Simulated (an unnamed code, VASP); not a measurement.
**One calculation of Si2Mo, two programs**

```xyz
9
Lattice="4.5840 0.0000 0.0000 -2.2920 3.9699 0.0000 0.0000 0.0000 6.5771" Properties=species:S:1:pos:R:3 pbc="T T T"
Si   -1.1653    3.3194    5.4809
Si    1.1267    0.6505    1.0962
Si    2.2920    2.6688    3.2885
Si    3.4573    0.6505    5.4809
Si    1.1653    3.3194    1.0962
Si    0.0000    1.3010    3.2885
Mo    2.2920    0.0000    3.2885
Mo   -1.1460    1.9849    1.0962
Mo    1.1460    1.9849    5.4809
```

Alike in both runs: task single point; functional PBE; k mesh 6 × 6 × 4; occupations fermi-dirac, width 0.02 eV; no spin polarisation.

|  | VASP | unnamed code |
| --- | --- | --- |
| version | VASP 6.6.1 | unnamed code |
| potentials or method | VASP PAW PBE potentials, release 64 (Si, Mo_sv) | plane waves, PAW |
| plane-wave cutoff (eV) | 520 | 420 |
| valence electrons in the cell | 66 | 66 |

The unnamed code gave:

| Quantity | Value |
| --- | --- |
| pressure (GPa) | 3.8 |
| traceless stress, the component that is largest in VASP (GPa) | -0.05 |
| rms of the force components (eV/Å) | 0.005 |

Task: Estimate VASP's values.

Result: Pressure (GPa): 3.9; traceless stress, the component that is largest in VASP (GPa): -0.06; rms of the force components (eV/Å): 0.003.

Atom by atom the forces differ by 0.002 eV/Å (rms over components).

Time and hardware:

- unnamed code: 7.8 s of wall time on 4 threads of an Intel Xeon Platinum 8259CL (Skylake/Cascade Lake), started by `dft run input.yaml --threads 4 --pin off --max-ram 7372MiB --backend cpu --events-out ev --progress --plain --runs-dir out`.

Each run was timed once on a shared host, so it is rough. A run may also have computed things that aren't shown. The unnamed code was a development build. These times show the scale of the cost.
